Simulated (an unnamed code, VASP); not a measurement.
# One calculation of Zr, two programs

File INCAR:

```
ALGO = Normal ; EDIFF = 1E-7
ENCUT = 520 ; GGA = PS
ISIF = 2 ; ISMEAR = 0
LASPH = T ; LCHARG = F
LREAL = F ; LWAVE = F
NBANDS = 12 ; NELM = 100
PREC = Accurate ; SIGMA = 0.15
```

File KPOINTS:

```
k-points
0
Gamma
  18 18 18
```

File POSCAR:

```
Zr
1.0
    0.0000000000      2.3452000000      2.1648000000
    2.3452000000      0.0000000000      2.1648000000
    2.3452000000      2.3452000000      0.0000000000
Zr
1
Direct
    0.0000000000      0.0000000000      0.0000000000
```

Input for the unnamed code:

```yaml
crystal:
  lattice:
    - [0.0, 2.3452, 2.1648]
    - [2.3452, 0.0, 2.1648]
    - [2.3452, 2.3452, 0.0]
  atoms:
    - { symbol: Zr, position: [0.0, 0.0, 0.0] }
basis:
  ecutwfc: 420
kpoints:
  mp_grid: { grid: [18, 18, 18] }
hamiltonian:
  xc: pbesol
scf:
  occupations: { method: gaussian, width: 0.15 }
output:
  forces: true
  stress: true
  eigenvalues: true
```

Change from the starting cell: strain +0.040 along x and y, -0.040 along z, atoms carried along.

Alike in both runs: task single point; functional PBEsol; k mesh 18 × 18 × 18; occupations gaussian, width 0.15 eV; no spin polarisation.

|  | VASP | unnamed code |
| --- | --- | --- |
| version | VASP 6.6.1 | unnamed code |
| potentials or method | VASP PAW PBE potentials, release 64 (Zr_sv) | scalar-relativistic, plane waves, PAW |
| plane-wave cutoff (eV) | 520 | 420 |
| valence electrons in the cell | 12 | 12 |

|  | VASP | unnamed code | unnamed code less VASP |
| --- | --- | --- | --- |
| gap on the k mesh at the Fermi level (eV) | none | none | - |
| pressure (GPa) | -5.9 | -5.9 | -0.06 |
| traceless stress, the component that is largest in VASP (GPa) | 1.49 | 1.49 | -0.005 |

VASP's potentials were made for PBE, not for PBEsol. A gap of «none» marks a metal or a gap that the smearing closes. With one functional, cell and mesh, what is left measures potentials, basis and numerics.
